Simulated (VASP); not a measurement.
# SnSe2 in VASP: notebook

SnSe2 is run at these levels: PBE; tasks: single point.

All numbers are computed with VASP 6.6.1; they aren't measurements. Logs are shortened: lines on timing, memory, paths and dates and some standing lists are left out, and cuts for length are marked.

## Step 1: The cell of the first run

The cell holds a slab with vacuum, 3 atoms: a = 3.835 Å, b = 3.835 Å, c = 30.065 Å, α = 90.00°, β = 90.00°, γ = 120.00°.

## Step 2: Single point, PBE

The input, INCAR:

```
SYSTEM = SnSe2
ALGO = Normal ; DIPOL = 0.5 0.5 0.299
EDIFF = 1E-7 ; ENCUT = 520
GGA = PE ; IDIPOL = 3
ISIF = 2 ; ISMEAR = -1
LASPH = .TRUE. ; LCHARG = .FALSE.
LDIPOL = .TRUE. ; LREAL = .FALSE.
LWAVE = .FALSE. ; NBANDS = 20
NELM = 80 ; PREC = Accurate
SIGMA = 0.02
```

The input, KPOINTS:

```
k-points
0
G
  12 12 1
  0 0 0
```

The input, POSCAR:

```
SnSe2
1.0
    3.8351933202      0.0000000000      0.0000000000
   -1.9175966601      3.3213748437      0.0000000000
    0.0000000000      0.0000000000     30.0650267632
Sn Se
1 2
Direct
    0.0000000000      0.0000000000      0.2993511388
    0.3333333333      0.6666666667      0.3516920135
    0.6666666667      0.3333333333      0.2470102641
```

Potentials or basis: VASP PAW PBE potentials, release 64 (Sn_d, Se).

Run with:

```sh
> cat potpaw_PBE.64/Sn_d/POTCAR potpaw_PBE.64/Se/POTCAR > POTCAR
> mpirun -np 1 vasp_std > vasp.out
```

OUTCAR:

```text
SYSTEM = SnSe2
   EDIFF = 1E-7
   ENCUT = 520
   GGA = PE
   ISIF = 2
   ISMEAR = -1
   LASPH = .TRUE.
   LREAL = .FALSE.
   NELM = 80
   PREC = Accurate

 ion  position               nearest neighbor table
   1  0.000  0.000  0.299-   2 2.72   3 2.72   2 2.72   3 2.72   3 2.72   2 2.72
   2  0.333  0.667  0.352-   1 2.72   1 2.72   1 2.72
   3  0.667  0.333  0.247-   1 2.72   1 2.72   1 2.72

  LATTYP: Found a hexagonal cell.
 ALAT       =     3.8351933202
 C/A-ratio  =     7.8392467480

  Lattice vectors:

 A1 = (   3.8351933202,   0.0000000000,   0.0000000000)
 A2 = (  -1.9175966601,   3.3213748437,   0.0000000000)
 A3 = (   0.0000000000,   0.0000000000,  30.0650267632)

Analysis of symmetry for initial positions (statically):
=====================================================================
 Subroutine PRICEL returns:
 Original cell was already a primitive cell.

 Routine SETGRP: Setting up the symmetry group for a
 hexagonal supercell.

 Subroutine GETGRP returns: Found 12 space group operations
 (whereof  6 operations were pure point group operations)
 out of a pool of 24 trial point group operations.

The static configuration has the point symmetry C_3v.
 The point group associated with its full space group is D_3d.

Analysis of symmetry for dynamics (positions and initial velocities):
=====================================================================
 Subroutine PRICEL returns:
 Original cell was already a primitive cell.

 Routine SETGRP: Setting up the symmetry group for a
 hexagonal supercell.

 Subroutine GETGRP returns: Found 12 space group operations
 (whereof  6 operations were pure point group operations)
 out of a pool of 24 trial point group operations.

The dynamic configuration has the point symmetry C_3v.
 The point group associated with its full space group is D_3d.

 Subroutine INISYM returns: Found 12 space group operations
 (whereof  6 operations are pure point group operations),
 and found     1 'primitive' translations

----------------------------------------------------------------------------------------

                                     Primitive cell

  volume of cell :     382.9718

  direct lattice vectors                    reciprocal lattice vectors
     3.835193320  0.000000000  0.000000000     0.260743049  0.150540070  0.000000000
    -1.917596660  3.321374844  0.000000000     0.000000000  0.301080139  0.000000000
     0.000000000  0.000000000 30.065026763     0.000000000  0.000000000  0.033261238

  length of vectors
     3.835193320  3.835193320 30.065026763     0.301080139  0.301080139  0.033261238

  position of ions in fractional coordinates (direct lattice)
     0.000000000  0.000000000  0.299351139
     0.333333333  0.666666667  0.351692013
     0.666666667  0.333333333  0.247010264

  ion indices of the primitive-cell ions
   primitive index   ion index
                 1           1
                 2           2
                 3           3

----------------------------------------------------------------------------------------

 KPOINTS: k-points

Automatic generation of k-mesh.
 Grid dimensions read from file:
 generate k-points for:   12   12    1

 Generating k-lattice:

  Cartesian coordinates                     Fractional coordinates (reciprocal lattice)
     0.021728587  0.012545006  0.000000000     0.083333333 -0.000000000  0.000000000
     0.000000000  0.025090012  0.000000000     0.000000000  0.083333333  0.000000000
     0.000000000  0.000000000  0.033261238     0.000000000  0.000000000  1.000000000

  Length of vectors
     0.025090012  0.025090012  0.033261238

  Shift w.r.t. Gamma in fractional coordinates (k-lattice)
     0.000000000  0.000000000  0.000000000

 Subroutine IBZKPT returns following result:
 ===========================================

 Found     19 irreducible k-points:

 Following reciprocal coordinates:
            Coordinates               Weight
  0.000000  0.000000  0.000000      1.000000
  0.083333  0.000000  0.000000      6.000000
  0.166667 -0.000000  0.000000      6.000000
  0.250000  0.000000  0.000000      6.000000
  0.333333 -0.000000  0.000000      6.000000
  0.416667  0.000000  0.000000      6.000000
[... 11 lines left out ...]
  0.333333  0.250000  0.000000     12.000000
  0.333333  0.333333  0.000000      2.000000
   k-points           NKPTS =     19   k-points in BZ     NKDIM =     19   number of bands    NBANDS=     20
   number of dos      NEDOS =    301   number of ions     NIONS =      3
   total plane-waves  NPLWV = 201600
   dimension x,y,z NGX =    30 NGY =   30 NGZ =  224
   dimension x,y,z NGXF=    60 NGYF=   60 NGZF=  448
   ions per type =               1   2
   NGX,Y,Z   is equivalent  to a cutoff of  13.00, 13.00, 12.39 a.u.
   NGXF,Y,Z  is equivalent  to a cutoff of  26.01, 26.01, 24.77 a.u.
 SYSTEM =  SnSe2
   PREC   = accura    normal or accurate (medium, high low for compatibility)
   ISTART =      0    job   : 0-new  1-cont  2-samecut
   ICHARG =      2    charge: 1-file 2-atom 10-const
   ISPIN  =      1    spin polarized calculation?
   LNONCOLLINEAR =      F non collinear calculations
   LSORBIT =      F    spin-orbit coupling
   LASPH  =      T    aspherical Exc in radial PAW
   ENCUT  =  520.0 eV  38.22 Ry    6.18 a.u.   7.13  7.13 55.90*2*pi/ulx,y,z
   NELM   =     80;   NELMIN=  2; NELMDL= -5     # of ELM steps
   EDIFF  = 0.1E-06   stopping-criterion for ELM
   LREAL  =      F    real-space projection
   EDIFFG = 0.1E-05   stopping-criterion for IOM
   NSW    =      0    number of steps for IOM
   IBRION =     -1    ionic relax: 0-MD 1-quasi-New 2-CG
   NFREE  =      0    steps in history (QN), initial steepest desc. (CG)
   ISIF   =      2    stress and relaxation
   ISYM   =      2    0-nonsym 1-usesym 2-fastsym
   POTIM  = 0.5000    time-step for ionic-motion
   TEBEG  =    0.0;   TEEND  =   0.0 temperature during run
   PSTRESS=    0.0 pullay stress
   NELECT =      26.0000    total number of electrons
   NUPDOWN=      -1.0000    fix difference up-down
   EMIN   =  10.00;   EMAX   =-10.00  energy-range for DOS
   EFERMI =   0.00;   METHOD = LEGACY
   ISMEAR =    -1;   SIGMA  =   0.02  broadening in eV -4-tet -1-fermi 0-gaus
   EFERMI_NEDOS =   21; number of points for ismear=-14 and -15
   IALGO  =     38    algorithm
   IMIX   =      4    mixing-type and parameters
     AMIX     =   0.40;   BMIX     =  1.00
     AMIX_MAG =   1.60;   BMIX_MAG =  1.00
  volume/ion in A,a.u.               =     127.66       861.47
  Fermi-wavevector in a.u.,A,eV,Ry     =   0.667847  1.262048  6.068467  0.446020
  Thomas-Fermi vector in A             =   1.742579
   LORBIT       =      0    0 simple, 1 ext, 2 COOP (PROOUT), +10 PAW based schemes
   GGA     = PE    functional components
   LHFCALC =     F    Hartree Fock is set to
   AEXX    =    0.0000 exact exchange contribution
   IVDW    =     0    specifies the selected vdW correction
   LEPSILON=     F    determine dielectric tensor
   LRPA    =     F    only Hartree local field effects (RPA)
 non-spin polarized calculation
  energy-cutoff  :      520.00
  volume of cell :      382.97
 maximum number of plane-waves:     10395
 NGX is ok and might be reduce to    30
   NGX = 15   NGY = 15   NGZ =111

 dipolmoment           0.000000      0.000000     -0.000003 electrons x Angstroem

 number of electron      26.0000001 magnetization

 dipolmoment           0.000000      0.000000      0.000001 electrons x Angstroem

 Free energy of the ion-electron system (eV)
  ---------------------------------------------------
  ext. energy  EPLUGINS =         0.00000000
  ---------------------------------------------------
  free energy    TOTEN  =       -11.84845439 eV

  energy without entropy =      -11.84845439  energy(sigma->0) =      -11.84845439

 E-fermi :  -3.5943     XC(G=0):  -2.2738

 val. band max:       -4.0148556899   @ k =   0.1667  -0.0000   0.0000
 cond. band min:      -3.1652597138   @ k =   0.5000   0.0000   0.0000
 fundamental gap:      0.8495959760
 Fermi energy:        -3.5943053008

 k-point     1 :       0.0000    0.0000    0.0000
  band No.  band energies     occupation
      1     -25.1342      2.00000
      2     -25.1342      2.00000
      3     -25.0971      2.00000
      4     -25.0866      2.00000
      5     -25.0866      2.00000
      6     -17.5219      2.00000
[... 12 lines left out ...]
     19       1.6591      0.00000
     20       2.1284      0.00000

 k-point     2 :       0.0833    0.0000    0.0000
  band No.  band energies     occupation
      1     -25.1369      2.00000
      2     -25.1317      2.00000
      3     -25.0953      2.00000
      4     -25.0883      2.00000
      5     -25.0864      2.00000
      6     -17.4555      2.00000
[... 12 lines left out ...]
     19       1.8114      0.00000
     20       2.2335      0.00000

 k-point     3 :       0.1667   -0.0000    0.0000
  band No.  band energies     occupation
      1     -25.1450      2.00000
      2     -25.1254      2.00000
      3     -25.0940      2.00000
      4     -25.0886      2.00000
      5     -25.0853      2.00000
      6     -17.2611      2.00000
[... 12 lines left out ...]
     19       2.2154      0.00000
     20       2.5371      0.00000

 k-point     4 :       0.2500    0.0000    0.0000
  band No.  band energies     occupation
      1     -25.1573      2.00000
      2     -25.1187      2.00000
      3     -25.0991      2.00000
      4     -25.0819      2.00000
      5     -25.0809      2.00000
      6     -16.9554      2.00000
[... 314 lines left out ...]
 k-point    18 :       0.3333    0.2500    0.0000
  band No.  band energies     occupation
      1     -25.1613      2.00000
      2     -25.1355      2.00000
      3     -25.0941      2.00000
      4     -25.0803      2.00000
      5     -25.0662      2.00000
      6     -15.8092      2.00000
[... 12 lines left out ...]
     19       4.4484      0.00000
     20       4.5966      0.00000

 k-point    19 :       0.3333    0.3333    0.0000
  band No.  band energies     occupation
      1     -25.1488      2.00000
      2     -25.1488      2.00000
      3     -25.0862      2.00000
      4     -25.0862      2.00000
      5     -25.0674      2.00000
      6     -15.6240      2.00000
[... 12 lines left out ...]
     19       4.6958      0.00000
     20       4.6969      0.00000

------------------------ aborting loop because EDIFF is reached ----------------------------------------

 vacuum level on the upper side and lower side of the slab       (xc-potential included)        -0.006        -0.006

  FORCE on cell =-STRESS in cart. coord.  units (eV):
  Direction    XX          YY          ZZ          XY          YZ          ZX
  --------------------------------------------------------------------------------------
  -------------------------------------------------------------------------------------
  Total        0.9425558      0.9425558      0.9994010      0.0000000     -0.0000000      0.0000000
  in kB        3.9432193      3.9432193      4.1810334      0.0000000     -0.0000000      0.0000000
  external PRESSURE =       4.0224906 kB  Pullay stress =       0.0000000 kB

 VOLUME and BASIS-vectors are now :
 -----------------------------------------------------------------------------
  energy-cutoff  :      520.00
  volume of cell :      382.97
      direct lattice vectors                 reciprocal lattice vectors
     3.835193320  0.000000000  0.000000000     0.260743049  0.150540070  0.000000000
    -1.917596660  3.321374844  0.000000000     0.000000000  0.301080139  0.000000000
     0.000000000  0.000000000 30.065026763     0.000000000  0.000000000  0.033261238

 POSITION                                       TOTAL-FORCE (eV/Angst)
 -----------------------------------------------------------------------------------
      0.00000      0.00000      9.00000         0.000000      0.000000      0.000000
     -0.00000      2.21425     10.57363         0.000000     -0.000000      0.321280
      1.91760      1.10712      7.42637        -0.000000      0.000000     -0.321280
 -----------------------------------------------------------------------------------
    total drift:                                0.000000      0.000000      0.000019

  FREE ENERGIE OF THE ION-ELECTRON SYSTEM (eV)
  ---------------------------------------------------
  free  energy   TOTEN  =       -11.8484543920 eV

  energy  without entropy=      -11.8484543919  energy(sigma->0) =      -11.84845439

 vacuum level on the upper side and lower side of the slab         2.025         2.025
```

It took 5.8 min on 1 thread of Intel Xeon Platinum 8259CL at 2.50GHz (Skylake/Cascade Lake), shared host; peak memory 0.55 GiB.

What came out:

| Item | Value |
| --- | --- |
| Free energy | -11.8485 eV |
| Largest force | 0.321 eV/Å |
| Band gap on the k mesh | 0.85 eV (least direct gap 1.16 eV) |

Forces in eV/Å, atoms in the order of the input:
```
Sn   0.000  0.000  0.000
Se   0.000  0.000  0.321
Se   0.000  0.000 -0.321
```

Caveat: spin-orbit coupling is left out, which moves the levels of the heavy elements.

## Step 3: Single point, PBE (strain +1.0%)

The input, INCAR:

```
SYSTEM = SnSe2
PREC = Accurate ; ENCUT = 520
EDIFF = 1E-6 ; ISMEAR = -1
SIGMA = 0.02 ; LREAL = .False.
LASPH = .True. ; NELM = 100
ALGO = Normal ; ISIF = 2
LWAVE = .False. ; LCHARG = .True.
LDIPOL = .True. ; IDIPOL = 3
DIPOL = 0.5 0.5 0.299 ; GGA = PE
LELF = .True. ; LVHAR = .True.
LVACPOTAV = .True. ; NBANDS = 20
```

The input, KPOINTS:

```
Automatic mesh
0
Gamma
  12 12 1
  0 0 0
```

The input, POSCAR:

```
SnSe2
1.0
    3.8735452534      0.0000000000      0.0000000000
   -1.9367726267      3.3545885921      0.0000000000
    0.0000000000      0.0000000000     30.0650267632
Sn Se
1 2
Direct
    0.0000000000      0.0000000000      0.2993511388
    0.3333333333      0.6666666667      0.3512948420
    0.6666666667      0.3333333333      0.2474074356
```

Potentials or basis: VASP PAW PBE potentials, release 64 (Sn_d, Se).

Run with:

```sh
> cat potpaw_PBE.64/Sn_d/POTCAR potpaw_PBE.64/Se/POTCAR > POTCAR
> mpirun -np 1 vasp_std > vasp.out
```

It took 4.9 min on 1 thread of Intel Xeon Platinum 8259CL at 2.50GHz (Skylake/Cascade Lake), shared host; peak memory 0.55 GiB.

The run converged. Its results:

```yaml
Free_energy: -11.8538 eV
Largest_force: 0.306 eV/Å
Band_gap_on_the_k_mesh: 0.88 eV (least direct gap 1.16 eV)
```

Forces on the atoms (eV/Å):
```
Sn   0.000  0.000  0.000
Se   0.000  0.000  0.306
Se   0.000  0.000 -0.306
```

Levels at points of the mesh, in eV from the valence-band top:
```tsv
k point	band 11	band 12	band 13	band 14	band 15	band 16
(0.00, 0.00, 0.00)	-0.50	-0.10	-0.10	1.54	3.02	4.59
(0.50, 0.00, 0.00)	-2.12	-0.56	-0.28	0.88	4.15	5.67
```

Caveat: the cell differs from its parent crystal (strain +1.0%); spin-orbit coupling is left out, which moves the levels of the heavy elements.

[end of part 1 of 2]
